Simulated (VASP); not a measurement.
Set up this calculation in VASP 6.6.1, as the native input.

```yaml
Task: single point
Functional: PBEsol
Dispersion: D4
Potentials_or_basis: VASP PAW PBE potentials, release 64 (S, Mo_sv)
Cutoff: 400 eV
k_mesh: 9 × 9 × 1
Occupations: gaussian, width 0.04 eV
Spin: no spin polarisation
Dipole_correction: yes
Further_INCAR_settings: ALGO = Normal; EDIFF = 1e-06; NBANDS = 49; NELMDL = -8
```

The structure of MoS2 (w_v.pb) lies in POSCAR:

```
MoS2
1.0
    0.0000000285      5.4129551649      0.0000000000
   -4.6877566966     -2.7064775578      0.0000000000
    0.0000000000      0.0000000000     32.6639266075
S Mo
6 3
Direct
    0.8333333333      0.1666666667      0.5676223245
    0.5000000000      0.5000000000      0.5676193655
    0.1666666667      0.8333333333      0.5680827362
    0.8333333333      0.1666666667      0.6637746862
    0.5000000000      0.5000000000      0.6637720184
    0.1666666667      0.8333333333      0.6637775702
    0.1666676629      0.4998883586      0.6159300110
    0.8332206958      0.8333323371      0.6159300110
    0.5001116414      0.1667793042      0.6159300110
```

These files were run (other wordings do the same):

INCAR

```
PREC     = Accurate       # precision mode
ENCUT    = 400            # plane-wave cutoff, eV
EDIFF    = 1E-6           # SCF threshold, eV
ISMEAR   = 0              # smearing method
SIGMA    = 0.04           # smearing width, eV
LREAL    = False          # projectors in reciprocal space
LASPH    = True           # aspherical terms in the spheres
NELM     = 120            # most SCF steps
ALGO     = Normal         # electronic algorithm
ISIF     = 2              # what is computed and relaxed
LWAVE    = False          # write WAVECAR
LCHARG   = True           # write CHGCAR
LDIPOL   = True         
IDIPOL   = 3            
DIPOL    = 0.5 0.5 0.616
GGA      = PS             # functional
IVDW     = 13             # dispersion correction
LELF     = True           # ELF
LVHAR    = True         
LVACPOTAV= True         
NBANDS   = 49             # bands
GGA_COMPAT= False        
NELMDL   = -8
```

KPOINTS

```
Automatic mesh
0
Gamma
  9 9 1
```

Potentials or basis: VASP PAW PBE potentials, release 64 (S, Mo_sv).

Launch:

```console
$ cat potpaw_PBE.64/S/POTCAR potpaw_PBE.64/Mo_sv/POTCAR > POTCAR
$ mpirun -np 1 vasp_std > vasp.out
```

It gave:

| Property | Result |
| --- | --- |
| Largest force | 0.269 eV/Å |
| Band gap on the k mesh | 1.88 eV |
| Dispersion energy per atom | -0.171 eV |
| Ionisation potential of the upper face | 5.91 eV |

Caveat: the PAW data sets were made with another functional, which shifts forces and pressure a little.

It took 11 min on 1 thread of Intel(R) Xeon(R) Platinum 8488C (Sapphire Rapids) (shared host), peak memory 0.73 GiB.
